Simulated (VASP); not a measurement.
Crystal: LiZnF3.

```
Li Zn F
1.0
     3.67762    0.00000    0.00000
     0.00000    3.67762    0.00000
     0.00000    0.00000    3.67762
Li Zn F
1 1 3
Cartesian
  1.8388 1.8388 1.8388
  0.0000 0.0000 0.0000
  1.8388 0.0000 0.0000
  0.0000 1.8388 0.0000
  0.0000 0.0000 1.8388
```

The cell was generated, and may not be a known phase.

* Program: VASP 6.6.1
* Task: relaxation of cell and atoms
* Functional: PBE
* Potentials or basis: VASP PAW PBE potentials, release 64 (Li_sv, Zn, F)
* Cutoff: 750 eV
* k mesh: 3 × 3 × 3
* Occupations: gaussian, width 0.15 eV
* Spin: no spin polarisation

At the start: pressure 38.7 GPa; volume 9.95 Å³/atom.

Problem. How do energy, volume and symmetry change on relaxing?

Solution. Over 3 steps the energy falls by 291.7 meV/atom and the volume is 13.00 Å³/atom (+30.6 %); space group Pm-3m (No. 221, to 0.1 Å) before and after.

The path:
```
step  energy change (eV)  largest force (eV/Å)  pressure (GPa)  volume (Å³)
   1              0.0000                0.0000           38.68        49.74
   2             -1.4138                0.0000           -3.65        69.11
   3             -1.4587                0.0000            0.44        64.98
```

Final structure:
```yaml
crystal:
  lattice:
    - [4.02023, 0.00000, 0.00000]
    - [0.00000, 4.02023, 0.00000]
    - [0.00000, 0.00000, 4.02023]
  atoms:
    - { symbol: Li, position: [0.50000, 0.50000, 0.50000] }
    - { symbol: Zn, position: [0.00000, 0.00000, 0.00000] }
    - { symbol: F, position: [0.50000, 0.00000, 0.00000] }
    - { symbol: F, position: [0.00000, 0.50000, 0.00000] }
    - { symbol: F, position: [0.00000, 0.00000, 0.50000] }
```

Caveat: the k points lie up to 0.52 Å⁻¹ apart in the final cell; the volume moved by over 15 % at a fixed basis, so the end points are rough.

Timing: the PBE cell relaxation behind this (5 atoms in its input) took 80 s (wall time) on one MPI rank of Intel Xeon (Emerald Rapids). Command: `mpirun -np 1 vasp_std > vasp.out`. The host was shared with other jobs, which can slow a run.
